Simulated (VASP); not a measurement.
# SrC2 (I4/mmm) in VASP: notebook

SrC2 is run at these levels: LDA; tasks: single point.

All numbers are computed with VASP 6.6.1; they aren't measurements. Logs are shortened: lines on timing, memory, paths and dates and some standing lists are left out, and cuts for length are marked.

### Step 1. The cell of the first run

It takes space group I4/mmm (No. 139, tetragonal). Conventional cell: a = 3.585 Å, b = 3.585 Å, c = 6.238 Å, α = 90.00°, β = 90.00°, γ = 90.00°. Within 3.3 Å of Sr (site symmetry 4/mmm) lie 10 C at 2.50 to 2.61 Å. Within 1.7 Å of C (site symmetry 4mm) lie 1 C at 1.24 Å.

### Step 2. Single point, LDA (13.36 Å³/atom)

INCAR reads:

```
SYSTEM = SrC2
PREC = Accurate
ENCUT = 520
EDIFF = 1E-6
ISMEAR = -1
SIGMA = 0.05
LREAL = .FALSE.
LASPH = .TRUE.
NELM = 80
ALGO = Normal
ISIF = 2
LWAVE = .FALSE.
LCHARG = .TRUE.
GGA = CA
LELF = .TRUE.
LVHAR = .TRUE.
NBANDS = 16
```

KPOINTS reads:

```
Automatic mesh
0
G
  12 12 12
  0 0 0
```

POSCAR reads:

```
SrC2
1.0
   -1.7924386806      1.7924386806      3.1192008689
    1.7924386806     -1.7924386806      3.1192008689
    1.7924386806      1.7924386806     -3.1192008689
Sr C
1 2
Direct
    0.0000000000      0.0000000000      0.0000000000
    0.4008310308      0.4008310308      0.0000000000
    0.5991689692      0.5991689692      0.0000000000
```

Potentials or basis: VASP PAW LDA potentials, release 64 (Sr_sv, C).

The run is started by

```
$ cat potpaw_LDA.64/Sr_sv/POTCAR potpaw_LDA.64/C/POTCAR > POTCAR
$ mpirun -np 1 vasp_std > vasp.out
```

OUTCAR:

```text
SYSTEM = SrC2
   PREC = Accurate
   ENCUT = 520
   EDIFF = 1E-6
   ISMEAR = -1
   LREAL = .FALSE.
   LASPH = .TRUE.
   NELM = 80
   ISIF = 2
   GGA = CA

 ion  position               nearest neighbor table
   1  0.000  0.000  0.000-   2 2.50   3 2.50   3 2.61   2 2.61   3 2.61   3 2.61   3 2.61   2 2.61
                             2 2.61   2 2.61
   2  0.401  0.401  0.000-   3 1.24   1 2.50   1 2.61   1 2.61   1 2.61   1 2.61
   3  0.599  0.599  0.000-   2 1.24   1 2.50   1 2.61   1 2.61   1 2.61   1 2.61

  LATTYP: Found a body centered tetragonal cell.
 ALAT       =     3.5848773612
 C/A-ratio  =     1.7401994850

  Lattice vectors:

 A1 = (  -1.7924386806,   1.7924386806,   3.1192008689)
 A2 = (   1.7924386806,  -1.7924386806,   3.1192008689)
 A3 = (   1.7924386806,   1.7924386806,  -3.1192008689)

Analysis of symmetry for initial positions (statically):
=====================================================================
 Subroutine PRICEL returns:
 Original cell was already a primitive cell.

 Routine SETGRP: Setting up the symmetry group for a
 body centered tetragonal supercell.

 Subroutine GETGRP returns: Found 16 space group operations
 (whereof 16 operations were pure point group operations)
 out of a pool of 16 trial point group operations.

The static configuration has the point symmetry D_4h.

Analysis of symmetry for dynamics (positions and initial velocities):
=====================================================================
 Subroutine PRICEL returns:
 Original cell was already a primitive cell.

 Routine SETGRP: Setting up the symmetry group for a
 body centered tetragonal supercell.

 Subroutine GETGRP returns: Found 16 space group operations
 (whereof 16 operations were pure point group operations)
 out of a pool of 16 trial point group operations.

The dynamic configuration has the point symmetry D_4h.

 Subroutine INISYM returns: Found 16 space group operations
 (whereof 16 operations are pure point group operations),
 and found     1 'primitive' translations

----------------------------------------------------------------------------------------

                                     Primitive cell

  volume of cell :      40.0859

  direct lattice vectors                    reciprocal lattice vectors
    -1.792438681  1.792438681  3.119200869     0.000000000  0.278949570  0.160297468
     1.792438681 -1.792438681  3.119200869     0.278949570  0.000000000  0.160297468
[... 82 lines left out ...]
   LNONCOLLINEAR =      F non collinear calculations
   LSORBIT =      F    spin-orbit coupling
   LASPH  =      T    aspherical Exc in radial PAW
   ENCUT  =  520.0 eV  38.22 Ry    6.18 a.u.   7.47  7.47  7.47*2*pi/ulx,y,z
   NELM   =     80;   NELMIN=  2; NELMDL= -5     # of ELM steps
   EDIFF  = 0.1E-05   stopping-criterion for ELM
   LREAL  =      F    real-space projection
[... 7 lines left out ...]
   TEBEG  =    0.0;   TEEND  =   0.0 temperature during run
   PSTRESS=    0.0 pullay stress
   NELECT =      18.0000    total number of electrons
   NUPDOWN=      -1.0000    fix difference up-down
   EMIN   =  10.00;   EMAX   =-10.00  energy-range for DOS
   EFERMI =   0.00;   METHOD = LEGACY
   ISMEAR =    -1;   SIGMA  =   0.05  broadening in eV -4-tet -1-fermi 0-gaus
   EFERMI_NEDOS =   21; number of points for ismear=-14 and -15
   IALGO  =     38    algorithm
   IMIX   =      4    mixing-type and parameters
     AMIX     =   0.40;   BMIX     =  1.00
     AMIX_MAG =   1.60;   BMIX_MAG =  1.00
  volume/ion in A,a.u.               =      13.36        90.17
  Fermi-wavevector in a.u.,A,eV,Ry     =   1.253627  2.369012 21.382654  1.571581
  Thomas-Fermi vector in A             =   2.387471
   LORBIT       =      0    0 simple, 1 ext, 2 COOP (PROOUT), +10 PAW based schemes
   GGA     = CA    functional components
   LHFCALC =     F    Hartree Fock is set to
   AEXX    =    0.0000 exact exchange contribution
   IVDW    =     0    specifies the selected vdW correction
   LEPSILON=     F    determine dielectric tensor
   LRPA    =     F    only Hartree local field effects (RPA)
 non-spin polarized calculation
  energy-cutoff  :      520.00
  volume of cell :       40.09
 maximum number of plane-waves:      1105
 NGX is ok and might be reduce to    30

 number of electron      18.0000000 magnetization

 Free energy of the ion-electron system (eV)
  ---------------------------------------------------
  ext. energy  EPLUGINS =         0.00000000
  ---------------------------------------------------
  free energy    TOTEN  =       -20.75980942 eV

  energy without entropy =      -20.75815838  energy(sigma->0) =      -20.75898390

 E-fermi :   2.8677     XC(G=0): -10.9571

 val. band max:        2.8311913691   @ k =  -0.4167   0.4167   0.0000
 cond. band min:       3.0097086970   @ k =   0.5000   0.4167   0.0000
 fundamental gap:      0.1785173279
 Fermi energy:         2.8676585920

 k-point     1 :       0.0000    0.0000    0.0000
  band No.  band energies     occupation
      1     -29.2703      2.00000
      2     -11.3721      2.00000
      3     -11.3721      2.00000
      4     -11.2610      2.00000
      5     -10.5325      2.00000
      6      -0.5436      2.00000
[... 433 lines left out ...]
      3     -11.5134      2.00000
      4     -11.4555      2.00000
      5      -8.8910      2.00000
      6      -1.4143      2.00000
[... 8 lines left out ...]
     15      13.9103      0.00000
     16      14.0004      0.00000

 [... further k-points ...]

------------------------ aborting loop because EDIFF is reached ----------------------------------------

  FORCE on cell =-STRESS in cart. coord.  units (eV):
  Direction    XX          YY          ZZ          XY          YZ          ZX
  --------------------------------------------------------------------------------------
  -------------------------------------------------------------------------------------
  Total        7.7757912      7.7757912      7.9639482      0.0000000     -0.0000000      0.0000000
  in kB      310.7872717    310.7872717    318.3076395      0.0000000     -0.0000000      0.0000000
  external PRESSURE =     313.2940610 kB  Pullay stress =       0.0000000 kB

 VOLUME and BASIS-vectors are now :
 -----------------------------------------------------------------------------
  energy-cutoff  :      520.00
  volume of cell :       40.09
      direct lattice vectors                 reciprocal lattice vectors
    -1.792438681  1.792438681  3.119200869     0.000000000  0.278949570  0.160297468
     1.792438681 -1.792438681  3.119200869     0.278949570  0.000000000  0.160297468
     1.792438681  1.792438681 -3.119200869     0.278949570  0.278949570  0.000000000

 POSITION                                       TOTAL-FORCE (eV/Angst)
 -----------------------------------------------------------------------------------
      0.00000      0.00000      0.00000         0.000000      0.000000      0.000000
      0.00000      0.00000      2.50054         0.000000      0.000000     -0.104095
      0.00000      0.00000      3.73786        -0.000000     -0.000000      0.104095
 -----------------------------------------------------------------------------------
    total drift:                               -0.000000     -0.000000      0.000000

  FREE ENERGIE OF THE ION-ELECTRON SYSTEM (eV)
  ---------------------------------------------------
  free  energy   TOTEN  =       -20.7598094186 eV

  energy  without entropy=      -20.7581583765  energy(sigma->0) =      -20.75898390
```

Run time: 72 s. Hardware: 1 thread of Intel Xeon Platinum 8488C (Sapphire Rapids), shared host; peak memory 0.23 GiB.

What came out:

- Free energy: -20.7598 eV
- Pressure: 31.3 GPa
- Largest force: 0.104 eV/Å
- Band gap on the k mesh: zero (bands 9 and 10 overlap by 0.10 eV)

Forces in eV/Å, atoms in the order of the input:
```
Sr   0.000  0.000  0.000
C    0.000  0.000 -0.104
C    0.000  0.000  0.104
```

Levels at points of the mesh, in eV from the Fermi level:
| k point | band 7 | band 8 | band 9 | band 10 | band 11 | band 12 |
| --- | --- | --- | --- | --- | --- | --- |
| (0.00, 0.00, 0.00) | -2.33 | -1.07 | -1.07 | 2.55 | 2.55 | 3.93 |
| (0.50, 0.00, 0.00) | -3.15 | -2.77 | -0.51 | 4.54 | 5.64 | 7.43 |
| (0.50, 0.50, 0.00) | -2.01 | -1.45 | -1.18 | -0.16 | 5.41 | 9.15 |
| (0.50, 0.50, 0.50) | -1.47 | -1.47 | -0.22 | 2.39 | 6.79 | 6.79 |

Caveat: the cell stands under pressure.

(Part 1 of 3 ends here.)

The gap in the log of VASP goes by the Fermi energy; the results here count the filled bands.